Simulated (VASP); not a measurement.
# HF in VASP: single point with PBE+D3(BJ)

Aim: the single point of HF with PBE+D3(BJ).

All numbers are computed with VASP 6.6.1; they aren't measurements. Logs are shortened: lines on timing, memory, paths and dates and some standing lists are left out, and cuts for length are marked.

## (1) The cell of the first run

The cell holds a disordered packing, 12 atoms: a = 6.168 Å, b = 5.909 Å, c = 5.852 Å, α = 94.14°, β = 87.47°, γ = 93.27°.

## (2) Single point, PBE+D3(BJ)

INCAR

```
SYSTEM = HF
PREC     = Accurate       ! precision mode
ENCUT    = 520            ! plane-wave cutoff, eV
EDIFF    = 1E-6           ! SCF threshold, eV
ISMEAR   = -1             ! smearing method
SIGMA    = 0.02           ! smearing width, eV
LREAL    = .FALSE.        ! projectors in reciprocal space
LASPH    = .TRUE.         ! aspherical terms in the spheres
NELM     = 120            ! most SCF steps
ALGO     = Normal         ! electronic algorithm
ISIF     = 2              ! what is computed and relaxed
LWAVE    = .FALSE.        ! write WAVECAR
LCHARG   = .TRUE.         ! write CHGCAR
GGA      = PE             ! functional
IVDW     = 12             ! dispersion correction
LELF     = .TRUE.         ! ELF
LVHAR    = .TRUE.       
NBANDS   = 36             ! bands
GGA_COMPAT= .FALSE.
```

KPOINTS

```
Automatic mesh
0
G
  1 1 1
  0 0 0
```

POSCAR

```
HF
1.0
    6.1641200000     -0.1697620000      0.1297440000
   -0.1697620000      5.9028300000     -0.2104830000
    0.1297440000     -0.2104830000      5.8471450000
F H
6 6
Direct
    0.5146498546      0.1579982515      0.0397601249
    0.9455888790      0.4642442367      0.3213074135
    0.1937899861      0.3912906112      0.9864159233
    0.5837947260      0.5133576129      0.6872600538
    0.3696418507      0.9735559606      0.6964181950
    0.3103146321      0.6459365048      0.4326893196
    0.4782544192      0.0683239515     -0.0949471257
    1.0000233563      0.4117368507      0.1636553527
    0.3274744674      0.3304996741      1.0190403548
    0.6577313797      0.4394664907      0.5693485496
    0.3967448246      0.8316835980      0.6035389918
    0.1633209795      0.6162228451      0.3883116488
```

Potentials or basis: VASP PAW PBE potentials, release 64 (F, H).

Run with:

```bash
$ cat potpaw_PBE.64/F/POTCAR potpaw_PBE.64/H/POTCAR > POTCAR
$ mpirun -np 1 vasp_gam > vasp.out
```

OUTCAR:

```text
SYSTEM = HF
   PREC = Accurate
   ENCUT = 520
   EDIFF = 1E-6
   ISMEAR = -1
   LREAL = .FALSE.
   LASPH = .TRUE.
   NELM = 120
   ISIF = 2
   GGA = PE
   IVDW = 12
 IVDW          = 12

 ion  position               nearest neighbor table
   1  0.515  0.158  0.040-   7 0.95
   2  0.946  0.464  0.321-   8 1.00
   3  0.194  0.391  0.986-   9 0.95
   4  0.584  0.513  0.687-  10 0.91
   5  0.370  0.974  0.696-  11 0.98
   6  0.310  0.646  0.433-  12 0.96
   7  0.478  0.068  0.905-   1 0.95
   8  0.000  0.412  0.164-   2 1.00
   9  0.327  0.330  0.019-   3 0.95
  10  0.658  0.439  0.569-   4 0.91
  11  0.397  0.832  0.604-   5 0.98
  12  0.163  0.616  0.388-   6 0.96

  LATTYP: Found a triclinic cell.
 ALAT       =    13.5608672496
 B/A-ratio  =     1.0057321071
 C/A-ratio  =     1.3046431454
 COS(alpha) =     0.0028618973
 COS(beta)  =     0.5806849094
 COS(gamma) =     0.8131994564

  Lattice vectors:

 A1 = (  -0.4692680000,  12.0161430000,  -6.2681110000)
 A2 = (  -6.5036440000,  11.9754220000,  -0.5507100000)
 A3 = (  11.8989900000,   5.9842720000, -11.6452850000)

Analysis of symmetry for initial positions (statically):
=====================================================================
 Subroutine PRICEL returns:
 Original cell was already a primitive cell.

 Routine SETGRP: Setting up the symmetry group for a
 triclinic supercell.

 Subroutine GETGRP returns: Found  1 space group operations
 (whereof  1 operations were pure point group operations)
 out of a pool of  2 trial point group operations.

The static configuration has the point symmetry C_1 .

Analysis of symmetry for dynamics (positions and initial velocities):
=====================================================================
 Subroutine PRICEL returns:
 Original cell was already a primitive cell.

 Routine SETGRP: Setting up the symmetry group for a
 triclinic supercell.

 Subroutine GETGRP returns: Found  1 space group operations
 (whereof  1 operations were pure point group operations)
 out of a pool of  2 trial point group operations.

The dynamic configuration has the point symmetry C_1 .

 Subroutine INISYM returns: Found  1 space group operations
 (whereof  1 operations are pure point group operations),
 and found     1 'primitive' translations

----------------------------------------------------------------------------------------

                                     Primitive cell

  volume of cell :     212.2211

  direct lattice vectors                    reciprocal lattice vectors
     6.164120000 -0.169762000  0.129744000     0.162426844  0.004548625 -0.003440397
    -0.169762000  5.902830000 -0.210483000     0.004548625  0.169755381  0.006009850
     0.129744000 -0.210483000  5.847145000    -0.003440397  0.006009850  0.171316316

  length of vectors
     6.167821983  5.909020582  5.852370567     0.162526939  0.169922622  0.171456218

  position of ions in fractional coordinates (direct lattice)
     0.514649855  0.157998251  0.039760125
     0.945588879  0.464244237  0.321307414
     0.193789986  0.391290611  0.986415923
     0.583794726  0.513357613  0.687260054
     0.369641851  0.973555961  0.696418195
     0.310314632  0.645936505  0.432689320
     0.478254419  0.068323951  0.905052874
     0.000023356  0.411736851  0.163655353
     0.327474467  0.330499674  0.019040355
     0.657731380  0.439466491  0.569348550
     0.396744825  0.831683598  0.603538992
     0.163320979  0.616222845  0.388311649

  ion indices of the primitive-cell ions
   primitive index   ion index
                 1           1
                 2           2
                 3           3
                 4           4
                 5           5
                 6           6
                 7           7
                 8           8
                 9           9
                10          10
                11          11
                12          12

----------------------------------------------------------------------------------------

 KPOINTS: Automatic mesh

Automatic generation of k-mesh.
 Grid dimensions read from file:
 generate k-points for:    1    1    1

 Generating k-lattice:

  Cartesian coordinates                     Fractional coordinates (reciprocal lattice)
     0.162426844  0.004548625 -0.003440397     1.000000000  0.000000000 -0.000000000
     0.004548625  0.169755381  0.006009850    -0.000000000  1.000000000  0.000000000
    -0.003440397  0.006009850  0.171316316     0.000000000  0.000000000  1.000000000

  Length of vectors
     0.162526939  0.169922622  0.171456218

  Shift w.r.t. Gamma in fractional coordinates (k-lattice)
     0.000000000  0.000000000  0.000000000

 Subroutine IBZKPT returns following result:
 ===========================================

 Found      1 irreducible k-points:

 Following reciprocal coordinates:
            Coordinates               Weight
  0.000000  0.000000  0.000000      1.000000
   k-points           NKPTS =      1   k-points in BZ     NKDIM =      1   number of bands    NBANDS=     36
   number of dos      NEDOS =    301   number of ions     NIONS =     12
   total plane-waves  NPLWV = 110592
   dimension x,y,z NGX =    48 NGY =   48 NGZ =   48
   dimension x,y,z NGXF=    96 NGYF=   96 NGZF=   96
   ions per type =               6   6
   NGX,Y,Z   is equivalent  to a cutoff of  12.94, 13.50, 13.64 a.u.
   NGXF,Y,Z  is equivalent  to a cutoff of  25.88, 27.01, 27.27 a.u.
 SYSTEM =  HF
   PREC   = accura    normal or accurate (medium, high low for compatibility)
   ISTART =      0    job   : 0-new  1-cont  2-samecut
   ICHARG =      2    charge: 1-file 2-atom 10-const
   ISPIN  =      1    spin polarized calculation?
   LNONCOLLINEAR =      F non collinear calculations
   LSORBIT =      F    spin-orbit coupling
   LASPH  =      T    aspherical Exc in radial PAW
   ENCUT  =  520.0 eV  38.22 Ry    6.18 a.u.  11.47 10.99 10.88*2*pi/ulx,y,z
   NELM   =    120;   NELMIN=  2; NELMDL= -5     # of ELM steps
   EDIFF  = 0.1E-05   stopping-criterion for ELM
   LREAL  =      F    real-space projection
   EDIFFG = 0.1E-04   stopping-criterion for IOM
   NSW    =      0    number of steps for IOM
   IBRION =     -1    ionic relax: 0-MD 1-quasi-New 2-CG
   NFREE  =      0    steps in history (QN), initial steepest desc. (CG)
   ISIF   =      2    stress and relaxation
   ISYM   =      2    0-nonsym 1-usesym 2-fastsym
   POTIM  = 0.5000    time-step for ionic-motion
   TEBEG  =    0.0;   TEEND  =   0.0 temperature during run
   PSTRESS=    0.0 pullay stress
   NELECT =      48.0000    total number of electrons
   NUPDOWN=      -1.0000    fix difference up-down
   EMIN   =  10.00;   EMAX   =-10.00  energy-range for DOS
   EFERMI =   0.00;   METHOD = LEGACY
   ISMEAR =    -1;   SIGMA  =   0.02  broadening in eV -4-tet -1-fermi 0-gaus
   EFERMI_NEDOS =   21; number of points for ismear=-14 and -15
   IALGO  =     38    algorithm
   IMIX   =      4    mixing-type and parameters
     AMIX     =   0.40;   BMIX     =  1.00
     AMIX_MAG =   1.60;   BMIX_MAG =  1.00
  volume/ion in A,a.u.               =      17.69       119.34
  Fermi-wavevector in a.u.,A,eV,Ry     =   0.997453  1.884913 13.536604  0.994912
  Thomas-Fermi vector in A             =   2.129610
   LORBIT       =      0    0 simple, 1 ext, 2 COOP (PROOUT), +10 PAW based schemes
   GGA     = PE    functional components
   LHFCALC =     F    Hartree Fock is set to
   AEXX    =    0.0000 exact exchange contribution
   IVDW    =    12    specifies the selected vdW correction
   LEPSILON=     F    determine dielectric tensor
   LRPA    =     F    only Hartree local field effects (RPA)
 non-spin polarized calculation
  energy-cutoff  :      520.00
  volume of cell :      212.22
 maximum number of plane-waves:      2845
 NGX is ok and might be reduce to    48

 number of electron      47.9999991 magnetization

 Free energy of the ion-electron system (eV)
  ---------------------------------------------------
  ext. energy  EPLUGINS =         0.00000000
  ---------------------------------------------------
  free energy    TOTEN  =       -48.98711167 eV

  energy without entropy =      -48.98711167  energy(sigma->0) =      -48.98711167

 E-fermi :  -6.5832     XC(G=0):  -5.3523

 val. band max:       -7.1330073285   @ k =   0.0000   0.0000   0.0000
 cond. band min:      -0.0386934229   @ k =   0.0000   0.0000   0.0000
 fundamental gap:      7.0943139056
 Fermi energy:        -6.5832483528

 k-point     1 :       0.0000    0.0000    0.0000
  band No.  band energies     occupation
      1     -28.7746      2.00000
      2     -28.3937      2.00000
      3     -28.3421      2.00000
      4     -27.9833      2.00000
      5     -27.8671      2.00000
      6     -27.6409      2.00000
[... 28 lines left out ...]
     35       7.4140      0.00000
     36       7.8177      0.00000

------------------------ aborting loop because EDIFF is reached ----------------------------------------

 Edisp (eV)   -0.21470

 E8    (eV) :    -0.0432

  FORCE on cell =-STRESS in cart. coord.  units (eV):
  Direction    XX          YY          ZZ          XY          YZ          ZX
  --------------------------------------------------------------------------------------
  -------------------------------------------------------------------------------------
  Total       1.18141     1.00981     2.02471    -0.57758     1.38144     0.77600
  in kB       8.91913     7.62362    15.28565    -4.36048    10.42924     5.85848
  external pressure =       10.61 kB  Pullay stress =        0.00 kB

 VOLUME and BASIS-vectors are now :
 -----------------------------------------------------------------------------
  energy-cutoff  :      520.00
  volume of cell :      212.22
      direct lattice vectors                 reciprocal lattice vectors
     6.164120000 -0.169762000  0.129744000     0.162426844  0.004548625 -0.003440397
    -0.169762000  5.902830000 -0.210483000     0.004548625  0.169755381  0.006009850
     0.129744000 -0.210483000  5.847145000    -0.003440397  0.006009850  0.171316316

 POSITION                                       TOTAL-FORCE (eV/Angst)
 -----------------------------------------------------------------------------------
      3.15070      0.83690      0.26600         0.348247      0.973240      1.373040
      5.79160      2.51220      1.90370         0.053768     -0.138112     -0.898861
      1.25610      2.06920      5.71050        -1.162807      0.557740     -0.396640
      3.60060      2.78650      3.98620        -0.649528      0.868618      1.693268
      2.20360      5.53740      3.91510         0.307040     -0.264810     -0.242575
      1.85930      3.66910      2.43430         0.414419      0.028695     -0.370875
      3.05384      0.13162      5.33964        -0.310518     -0.844977     -1.187006
     -0.04852      2.39596      0.87026         0.067192      0.253723      0.987438
      1.96496      1.89128      0.08425         0.940161     -0.623885      0.289936
      4.05360      2.36260      3.32190         1.050243     -0.885854     -1.562000
      2.38270      4.71490      3.40540        -0.590401      0.329958      0.215099
      0.95250      3.52800      2.16200        -0.467817     -0.254337      0.099175
 -----------------------------------------------------------------------------------
    total drift:                                0.001887      0.000455     -0.003845

  FREE ENERGIE OF THE ION-ELECTRON SYSTEM (eV)
  ---------------------------------------------------
  free  energy   TOTEN  =       -49.2018155702 eV

  energy  without entropy=      -49.2018155702  energy(sigma->0) =      -49.20181557
```

Wall time 25 s (1 thread of Intel Xeon 8481C, shared host); peak memory 0.31 GiB.

What came out:

| Quantity | Value |
| --- | --- |
| Free energy | -49.2018 eV |
| Pressure | 1.1 GPa |
| Largest force | 2.080 eV/Å |
| Dispersion energy per atom | -0.018 eV |

Forces on the atoms (eV/Å):
```
F    0.348  0.973  1.373
F    0.054 -0.138 -0.899
F   -1.163  0.558 -0.397
F   -0.650  0.869  1.693
F    0.307 -0.265 -0.243
F    0.414  0.029 -0.371
H   -0.311 -0.845 -1.187
H    0.067  0.254  0.987
H    0.940 -0.624  0.290
H    1.050 -0.886 -1.562
H   -0.590  0.330  0.215
H   -0.468 -0.254  0.099
```

Stress tensor (GPa, compression positive):
```
 0.89 -0.44  0.59
-0.44  0.76  1.04
 0.59  1.04  1.53
```

Caveat: the k points lie up to 1.08 Å⁻¹ apart, too coarse for converged energies, forces and pressures; the atoms stand as in a frame of molecular dynamics.
